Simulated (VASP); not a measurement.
# Te2W in VASP: further runs

The runs below take Te2W through single point, with PBE+D3(BJ).

All numbers are computed with VASP 6.6.1; they aren't measurements. Logs are shortened: lines on timing, memory, paths and dates and some standing lists are left out, and cuts for length are marked.

### Step 1. The cell of the first run

The cell holds a slab with vacuum, 3 atoms: a = 3.451 Å, b = 3.451 Å, c = 32.000 Å, α = 90.00°, β = 90.00°, γ = 120.00°.

### Step 2. Single point, PBE+D3(BJ)

INCAR reads:

```
SYSTEM = Te2W
PREC = Accurate ; ENCUT = 400
EDIFF = 1E-6 ; ISMEAR = 0
SIGMA = 0.02 ; LREAL = .False.
LASPH = .True. ; NELM = 120
ALGO = Normal ; ISIF = 2
LWAVE = .False. ; LCHARG = .False.
LDIPOL = .True. ; IDIPOL = 3
DIPOL = 0.5 0.5 0.500 ; GGA = PE
IVDW = 12 ; NBANDS = 20
GGA_COMPAT = .False. ; NELMDL = -8
```

KPOINTS reads:

```
regular mesh
0
Gamma
  9 9 1
  0 0 0
```

POSCAR reads:

```
Te2W
1.0
    3.4510000000      0.0000000000      0.0000000000
   -1.7255000000      2.9886536685      0.0000000000
    0.0000000000      0.0000000000     32.0000000000
W Te
1 2
Direct
    0.0000000000      0.0000000000      0.5000000000
    0.3333333333      0.6666666667      0.5582343750
    0.3333333333      0.6666666667      0.4417656250
```

Potentials or basis: VASP PAW PBE potentials, release 64 (W_sv, Te).

On the command line:

```console
> cat potpaw_PBE.64/W_sv/POTCAR potpaw_PBE.64/Te/POTCAR > POTCAR
> mpirun -np 1 vasp_std > vasp.out
```

OUTCAR:

```text
SYSTEM = Te2W
   PREC = Accurate
   ENCUT = 400
   EDIFF = 1E-6
   ISMEAR = 0
   LREAL = .False.
   LASPH = .True.
   NELM = 120
   ISIF = 2
   GGA = PE
   IVDW = 12
   NELMDL = -8
 IVDW          = 12

 ion  position               nearest neighbor table
   1  0.000  0.000  0.500-   2 2.73   3 2.73   2 2.73   3 2.73   2 2.73   3 2.73
   2  0.333  0.667  0.558-   1 2.73   1 2.73   1 2.73
   3  0.333  0.667  0.442-   1 2.73   1 2.73   1 2.73

  LATTYP: Found a hexagonal cell.
 ALAT       =     3.4510000000
 C/A-ratio  =     9.2726745871

  Lattice vectors:

 A1 = (   3.4510000000,   0.0000000000,   0.0000000000)
 A2 = (  -1.7255000000,   2.9886536685,   0.0000000000)
 A3 = (   0.0000000000,   0.0000000000,  32.0000000000)

Analysis of symmetry for initial positions (statically):
=====================================================================
 Subroutine PRICEL returns:
 Original cell was already a primitive cell.

 Routine SETGRP: Setting up the symmetry group for a
 hexagonal supercell.

 Subroutine GETGRP returns: Found 12 space group operations
 (whereof 12 operations were pure point group operations)
 out of a pool of 24 trial point group operations.

The static configuration has the point symmetry D_3h.

Analysis of symmetry for dynamics (positions and initial velocities):
=====================================================================
 Subroutine PRICEL returns:
 Original cell was already a primitive cell.

 Routine SETGRP: Setting up the symmetry group for a
 hexagonal supercell.

 Subroutine GETGRP returns: Found 12 space group operations
 (whereof 12 operations were pure point group operations)
 out of a pool of 24 trial point group operations.

The dynamic configuration has the point symmetry D_3h.

 Subroutine INISYM returns: Found 12 space group operations
 (whereof 12 operations are pure point group operations),
 and found     1 'primitive' translations

----------------------------------------------------------------------------------------

                                     Primitive cell

  volume of cell :     330.0430

  direct lattice vectors                    reciprocal lattice vectors
     3.451000000  0.000000000  0.000000000     0.289771081  0.167299412  0.000000000
    -1.725500000  2.988653669  0.000000000     0.000000000  0.334598823  0.000000000
     0.000000000  0.000000000 32.000000000     0.000000000  0.000000000  0.031250000

  length of vectors
     3.451000000  3.451000000 32.000000000     0.334598823  0.334598823  0.031250000

  position of ions in fractional coordinates (direct lattice)
     0.000000000  0.000000000  0.500000000
     0.333333333  0.666666667  0.558234375
     0.333333333  0.666666667  0.441765625

  ion indices of the primitive-cell ions
   primitive index   ion index
                 1           1
                 2           2
                 3           3

----------------------------------------------------------------------------------------

 KPOINTS: regular mesh

Automatic generation of k-mesh.
 Grid dimensions read from file:
 generate k-points for:    9    9    1

 Generating k-lattice:

  Cartesian coordinates                     Fractional coordinates (reciprocal lattice)
     0.032196787  0.018588824  0.000000000     0.111111111 -0.000000000  0.000000000
     0.000000000  0.037177647  0.000000000     0.000000000  0.111111111  0.000000000
     0.000000000  0.000000000  0.031250000     0.000000000  0.000000000  1.000000000

  Length of vectors
     0.037177647  0.037177647  0.031250000

  Shift w.r.t. Gamma in fractional coordinates (k-lattice)
     0.000000000  0.000000000  0.000000000

 Subroutine IBZKPT returns following result:
 ===========================================

 Found     12 irreducible k-points:

 Following reciprocal coordinates:
            Coordinates               Weight
  0.000000  0.000000  0.000000      1.000000
  0.111111 -0.000000  0.000000      6.000000
  0.222222  0.000000  0.000000      6.000000
  0.333333 -0.000000  0.000000      6.000000
  0.444444  0.000000  0.000000      6.000000
  0.111111  0.111111  0.000000      6.000000
  0.222222  0.111111  0.000000     12.000000
  0.333333  0.111111  0.000000     12.000000
  0.444444  0.111111  0.000000      6.000000
  0.222222  0.222222  0.000000      6.000000
  0.333333  0.222222  0.000000     12.000000
  0.333333  0.333333  0.000000      2.000000
   k-points           NKPTS =     12   k-points in BZ     NKDIM =     12   number of bands    NBANDS=     20
   number of dos      NEDOS =    301   number of ions     NIONS =      3
   total plane-waves  NPLWV = 120960
   dimension x,y,z NGX =    24 NGY =   24 NGZ =  210
   dimension x,y,z NGXF=    48 NGYF=   48 NGZF=  420
   ions per type =               1   2
   NGX,Y,Z   is equivalent  to a cutoff of  11.56, 11.56, 10.91 a.u.
   NGXF,Y,Z  is equivalent  to a cutoff of  23.12, 23.12, 21.82 a.u.
 SYSTEM =  Te2W
   PREC   = accura    normal or accurate (medium, high low for compatibility)
   ISTART =      0    job   : 0-new  1-cont  2-samecut
   ICHARG =      2    charge: 1-file 2-atom 10-const
   ISPIN  =      1    spin polarized calculation?
   LNONCOLLINEAR =      F non collinear calculations
   LSORBIT =      F    spin-orbit coupling
   LASPH  =      T    aspherical Exc in radial PAW
   ENCUT  =  400.0 eV  29.40 Ry    5.42 a.u.   5.63  5.63 52.18*2*pi/ulx,y,z
   NELM   =    120;   NELMIN=  2; NELMDL= -8     # of ELM steps
   EDIFF  = 0.1E-05   stopping-criterion for ELM
   LREAL  =      F    real-space projection
   EDIFFG = 0.1E-04   stopping-criterion for IOM
   NSW    =      0    number of steps for IOM
   IBRION =     -1    ionic relax: 0-MD 1-quasi-New 2-CG
   NFREE  =      0    steps in history (QN), initial steepest desc. (CG)
   ISIF   =      2    stress and relaxation
   ISYM   =      2    0-nonsym 1-usesym 2-fastsym
   POTIM  = 0.5000    time-step for ionic-motion
   TEBEG  =    0.0;   TEEND  =   0.0 temperature during run
   PSTRESS=    0.0 pullay stress
   NELECT =      26.0000    total number of electrons
   NUPDOWN=      -1.0000    fix difference up-down
   EMIN   =  10.00;   EMAX   =-10.00  energy-range for DOS
   EFERMI =   0.00;   METHOD = LEGACY
   ISMEAR =     0;   SIGMA  =   0.02  broadening in eV -4-tet -1-fermi 0-gaus
   EFERMI_NEDOS =   21; number of points for ismear=-14 and -15
   IALGO  =     38    algorithm
   IMIX   =      4    mixing-type and parameters
     AMIX     =   0.40;   BMIX     =  1.00
     AMIX_MAG =   1.60;   BMIX_MAG =  1.00
  volume/ion in A,a.u.               =     110.01       742.41
  Fermi-wavevector in a.u.,A,eV,Ry     =   0.701793  1.326197  6.701054  0.492514
  Thomas-Fermi vector in A             =   1.786317
   LORBIT       =      0    0 simple, 1 ext, 2 COOP (PROOUT), +10 PAW based schemes
   GGA     = PE    functional components
   LHFCALC =     F    Hartree Fock is set to
   AEXX    =    0.0000 exact exchange contribution
   IVDW    =    12    specifies the selected vdW correction
   LEPSILON=     F    determine dielectric tensor
   LRPA    =     F    only Hartree local field effects (RPA)
 non-spin polarized calculation
 Gauss-broadening in eV      SIGMA  =   0.02
  energy-cutoff  :      400.00
  volume of cell :      330.04
 maximum number of plane-waves:      6045
 NGX is ok and might be reduce to    24
   NGX = 11   NGY = 11   NGZ =105

 dipolmoment           0.000000      0.000000      0.000000 electrons x Angstroem

 number of electron      25.9999996 magnetization

 dipolmoment           0.000000      0.000000     -0.000000 electrons x Angstroem

 Free energy of the ion-electron system (eV)
  ---------------------------------------------------
  ext. energy  EPLUGINS =         0.00000000
  ---------------------------------------------------
  free energy    TOTEN  =       -19.36610216 eV

  energy without entropy =      -19.36610216  energy(sigma->0) =      -19.36610216

 E-fermi :  -1.6361     XC(G=0):  -2.7458

 val. band max:       -1.7258688462   @ k =   0.3333   0.3333   0.0000
 cond. band min:      -0.4539829842   @ k =   0.2222   0.1111   0.0000
 fundamental gap:      1.2718858620
 Fermi energy:        -1.6360672563

 k-point     1 :       0.0000    0.0000    0.0000
  band No.  band energies     occupation
      1     -75.6096      2.00000
      2     -39.8741      2.00000
      3     -39.7500      2.00000
      4     -39.7500      2.00000
      5     -15.0046      2.00000
      6     -13.9275      2.00000
[... 12 lines left out ...]
     19       2.3895      0.00000
     20       2.8807      0.00000

 k-point     2 :       0.1111   -0.0000    0.0000
  band No.  band energies     occupation
      1     -75.6090      2.00000
      2     -39.8710      2.00000
      3     -39.7657      2.00000
      4     -39.7537      2.00000
      5     -14.8086      2.00000
      6     -13.7926      2.00000
[... 12 lines left out ...]
     19       2.6167      0.00000
     20       3.0962      0.00000

 k-point     3 :       0.2222    0.0000    0.0000
  band No.  band energies     occupation
      1     -75.6076      2.00000
      2     -39.8632      2.00000
      3     -39.8053      2.00000
      4     -39.7632      2.00000
      5     -14.2495      2.00000
      6     -13.4098      2.00000
[... 12 lines left out ...]
     19       3.2503      0.00000
     20       3.7024      0.00000

 k-point     4 :       0.3333   -0.0000    0.0000
  band No.  band energies     occupation
      1     -75.6059      2.00000
      2     -39.8543      2.00000
      3     -39.8498      2.00000
      4     -39.7740      2.00000
      5     -13.4387      2.00000
      6     -12.8694      2.00000
[... 12 lines left out ...]
     19       3.8803      0.00000
     20       4.0429      0.00000

 k-point     5 :       0.4444    0.0000    0.0000
  band No.  band energies     occupation
      1     -75.6048      2.00000
      2     -39.8787      2.00000
      3     -39.8485      2.00000
      4     -39.7810      2.00000
      5     -12.7004      2.00000
      6     -12.4116      2.00000
[... 12 lines left out ...]
     19       3.9402      0.00000
     20       4.3809      0.00000

 k-point     6 :       0.1111    0.1111    0.0000
  band No.  band energies     occupation
      1     -75.6080      2.00000
      2     -39.8655      2.00000
      3     -39.7920      2.00000
      4     -39.7617      2.00000
      5     -14.4304      2.00000
      6     -13.5330      2.00000
[... 12 lines left out ...]
     19       3.0679      0.00000
     20       3.5101      0.00000

 k-point     7 :       0.2222    0.1111    0.0000
  band No.  band energies     occupation
      1     -75.6065      2.00000
      2     -39.8572      2.00000
      3     -39.8308      2.00000
      4     -39.7751      2.00000
      5     -13.7383      2.00000
      6     -13.0643      2.00000
[... 12 lines left out ...]
     19       3.8702      0.00000
     20       4.2951      0.00000

 k-point     8 :       0.3333    0.1111    0.0000
  band No.  band energies     occupation
      1     -75.6051      2.00000
      2     -39.8645      2.00000
      3     -39.8498      2.00000
      4     -39.7870      2.00000
      5     -12.9239      2.00000
      6     -12.5375      2.00000
[... 12 lines left out ...]
     19       4.3310      0.00000
     20       4.6129      0.00000

 k-point     9 :       0.4444    0.1111    0.0000
  band No.  band energies     occupation
      1     -75.6045      2.00000
      2     -39.8778      2.00000
      3     -39.8469      2.00000
      4     -39.7917      2.00000
      5     -12.4927      2.00000
      6     -12.2792      2.00000
[... 12 lines left out ...]
     19       4.8694      0.00000
     20       5.0445      0.00000

 k-point    10 :       0.2222    0.2222    0.0000
  band No.  band energies     occupation
      1     -75.6052      2.00000
      2     -39.8525      2.00000
      3     -39.8504      2.00000
      4     -39.7958      2.00000
      5     -13.0174      2.00000
      6     -12.5888      2.00000
[... 12 lines left out ...]
     19       4.3149      0.00000
     20       4.7210      0.00000

 k-point    11 :       0.3333    0.2222    0.0000
  band No.  band energies     occupation
      1     -75.6044      2.00000
      2     -39.8629      2.00000
      3     -39.8459      2.00000
      4     -39.8129      2.00000
      5     -12.4005      2.00000
      6     -12.2017      2.00000
[... 12 lines left out ...]
     19       4.2993      0.00000
     20       5.1029      0.00000

 k-point    12 :       0.3333    0.3333    0.0000
  band No.  band energies     occupation
      1     -75.6041      2.00000
      2     -39.8491      2.00000
      3     -39.8444      2.00000
      4     -39.8365      2.00000
      5     -12.1724      2.00000
      6     -12.0542      2.00000
[... 12 lines left out ...]
     19       3.4044      0.00000
     20       5.2137      0.00000

------------------------ aborting loop because EDIFF is reached ----------------------------------------

 vacuum level on the upper side and lower side of the slab       (xc-potential included)        -0.006        -0.006

 Edisp (eV)   -1.19578

 E8    (eV) :    -0.5970

  FORCE on cell =-STRESS in cart. coord.  units (eV):
  Direction    XX          YY          ZZ          XY          YZ          ZX
  --------------------------------------------------------------------------------------
  -------------------------------------------------------------------------------------
  Total       0.94879     0.94879    -0.77974    -0.00000     0.00000     0.00000
  in kB       4.60587     4.60587    -3.78520    -0.00000     0.00000     0.00000
  external pressure =        1.81 kB  Pullay stress =        0.00 kB

 VOLUME and BASIS-vectors are now :
 -----------------------------------------------------------------------------
  energy-cutoff  :      400.00
  volume of cell :      330.04
      direct lattice vectors                 reciprocal lattice vectors
     3.451000000  0.000000000  0.000000000     0.289771081  0.167299412  0.000000000
    -1.725500000  2.988653669  0.000000000     0.000000000  0.334598823  0.000000000
     0.000000000  0.000000000 32.000000000     0.000000000  0.000000000  0.031250000

 POSITION                                       TOTAL-FORCE (eV/Angst)
 -----------------------------------------------------------------------------------
      0.00000      0.00000     16.00000        -0.000000     -0.000000      0.000000
     -0.00000      1.99244     17.86350         0.000000      0.000000     -0.204261
     -0.00000      1.99244     14.13650         0.000000      0.000000      0.204261
 -----------------------------------------------------------------------------------
    total drift:                                0.000000     -0.000000     -0.000000

  FREE ENERGIE OF THE ION-ELECTRON SYSTEM (eV)
  ---------------------------------------------------
  free  energy   TOTEN  =       -20.5618799716 eV

  energy  without entropy=      -20.5618799716  energy(sigma->0) =      -20.56187997

 vacuum level on the upper side and lower side of the slab         2.841         2.841
```

Run time: 2.2 min. Hardware: 1 thread of Intel Xeon 8481C, shared host; peak memory 0.36 GiB.

What came out:

* Free energy: -20.5619 eV
* Largest force: 0.204 eV/Å
* Band gap on the k mesh: 1.27 eV (least direct gap 1.43 eV)
* Dispersion energy per atom: -0.399 eV

Forces in eV/Å, atoms in the order of the input:
```
W    0.000  0.000  0.000
Te   0.000  0.000 -0.204
Te   0.000  0.000  0.204
```

Levels at points of the mesh, in eV from the valence-band top:
| k point | band 9 | band 10 | band 11 | band 12 | band 13 | band 14 | band 15 | band 16 | band 17 | band 18 |
| --- | --- | --- | --- | --- | --- | --- | --- | --- | --- | --- |
| (0.00, 0.00, 0.00) | -1.58 | -1.58 | -0.85 | -0.66 | -0.66 | 3.37 | 3.37 | 3.60 | 3.60 | 3.81 |

Caveat: spin-orbit coupling is left out, which moves the levels of the heavy elements.

### Step 3. Single point, PBE+D3(BJ)

This run uses another cell than the first one.

INCAR reads:

```
SYSTEM = Te2W
ALGO     = Normal         ! electronic algorithm
DIPOL    = 0.5 0.5 0.500
EDIFF    = 1E-6           ! SCF threshold, eV
ENCUT    = 400            ! plane-wave cutoff, eV
GGA      = PE             ! functional
GGA_COMPAT= .False.      
IDIPOL   = 3            
ISIF     = 2              ! what is computed and relaxed
ISMEAR   = 0              ! smearing method
IVDW     = 12             ! dispersion correction
LASPH    = .True.         ! aspherical terms in the spheres
LCHARG   = .True.         ! write CHGCAR
LDIPOL   = .True.       
LELF     = .True.         ! ELF
LREAL    = .False.        ! projectors in reciprocal space
LVACPOTAV= .True.       
LVHAR    = .True.       
LWAVE    = .False.        ! write WAVECAR
NBANDS   = 20             ! bands
NELM     = 120            ! most SCF steps
NELMDL   = -8           
PREC     = Accurate       ! precision mode
SIGMA    = 0.02           ! smearing width, eV
```

KPOINTS reads:

```
k-points
0
Gamma
  9 9 1
  0 0 0
```

POSCAR reads:

```
Te2W
1.0
    3.5680000000      0.0000000000      0.0000000000
   -1.7840000000      3.0899786407      0.0000000000
    0.0000000000      0.0000000000     32.0000000000
W Te
1 2
Direct
    0.0000000000      0.0000000000      0.5000000000
    0.3333333333      0.6666666667      0.5545312500
    0.3333333333      0.6666666667      0.4454687500
```

Potentials or basis: VASP PAW PBE potentials, release 64 (W_sv, Te).

On the command line:

```console
> cat potpaw_PBE.64/W_sv/POTCAR potpaw_PBE.64/Te/POTCAR > POTCAR
> mpirun -np 1 vasp_std > vasp.out
```

Wall time 93 s (1 thread of Intel Xeon 8481C, shared host); peak memory 0.35 GiB.

The run converged. Its results:

* Free energy: -20.5158 eV
* Largest force: 0.901 eV/Å
* Band gap on the k mesh: 0.91 eV
* Dispersion energy per atom: -0.383 eV
* Ionisation potential of the upper face: 4.85 eV

Forces in eV/Å, atoms in the order of the input:
```
W    0.000  0.000  0.000
Te   0.000  0.000  0.901
Te   0.000  0.000 -0.901
```

Levels at points of the mesh, in eV from the valence-band top:
```
           k point  band 11  band 12  band 13  band 14  band 15  band 16
(0.00, 0.00, 0.00)    -1.05    -1.05    -0.29     3.12     3.12     3.49
```

Caveat: spin-orbit coupling is left out, which moves the levels of the heavy elements.

### Step 4. Single point, PBE+D3(BJ)

This run uses another cell than the first one.

INCAR reads:

```
PREC = Accurate
ENCUT = 400
EDIFF = 1E-6
ISMEAR = 0
SIGMA = 0.02
LREAL = F
LASPH = T
NELM = 120
ALGO = Normal
ISIF = 2
LWAVE = F
LCHARG = F
LDIPOL = T
IDIPOL = 3
DIPOL = 0.5 0.5 0.500
GGA = PE
IVDW = 12
NBANDS = 20
GGA_COMPAT = F
NELMDL = -8
```

KPOINTS reads:

```
regular mesh
0
Gamma
  9 9 1
```

POSCAR reads:

```
Te2W
1.0
    3.5680000000      0.0000000000      0.0000000000
   -1.7840000000      3.0899786407      0.0000000000
    0.0000000000      0.0000000000     32.0000000000
W Te
1 2
Direct
    0.0000000000      0.0000000000      0.5000000000
    0.3333333333      0.6666666667      0.5570000000
    0.3333333333      0.6666666667      0.4430000000
```

On the command line:

```console
> cat potpaw_PBE.64/W_sv/POTCAR potpaw_PBE.64/Te/POTCAR > POTCAR
> mpirun -np 1 vasp_std > vasp.out
```

Wall time 2.7 min (1 thread of AMD EPYC (Zen 3), shared host); peak memory 0.32 GiB.

Results (log left out):

| Item | Value |
| --- | --- |
| Free energy | -20.5591 eV |
| Largest force | 0.308 eV/Å |
| Band gap on the k mesh | 1.05 eV |
| Dispersion energy per atom | -0.376 eV |

Forces in eV/Å, atoms in the order of the input:
```
W    0.000  0.000  0.000
Te   0.000  0.000 -0.308
Te   0.000  0.000  0.308
```

Levels at points of the mesh, in eV from the valence-band top:
```tsv
k point	band 10	band 11	band 12	band 13	band 14	band 15	band 16	band 17
(0.00, 0.00, 0.00)	-1.79	-0.90	-0.90	-0.51	2.99	2.99	3.24	3.24
```

Caveat: spin-orbit coupling is left out, which moves the levels of the heavy elements.

### Step 5. Overview

| cell | gap on the mesh (eV) | largest force (eV/Å) |
| --- | --- | --- |
| a = 3.451, b = 3.451, c = 32.000 Å, angles 90.0, 90.0, 120.0°, 3 atoms, atomic positions A | 1.27 | 0.20 |
| a = 3.568, b = 3.568, c = 32.000 Å, angles 90.0, 90.0, 120.0°, 3 atoms, atomic positions B | 0.91 | 0.90 |
| a = 3.568, b = 3.568, c = 32.000 Å, angles 90.0, 90.0, 120.0°, 3 atoms, atomic positions C | 1.05 | 0.31 |

Alike in all rows: task single point; level PBE+D3(BJ); potentials or basis VASP PAW PBE potentials, release 64 (W_sv, Te); no spin polarisation; k mesh 9 × 9 × 1; cutoff (eV) 400; smearing gaussian 0.02 eV.

Caveats: spin-orbit coupling is left out, which moves the levels of the heavy elements.

Absolute energies hang on the potentials; compare differences alone.
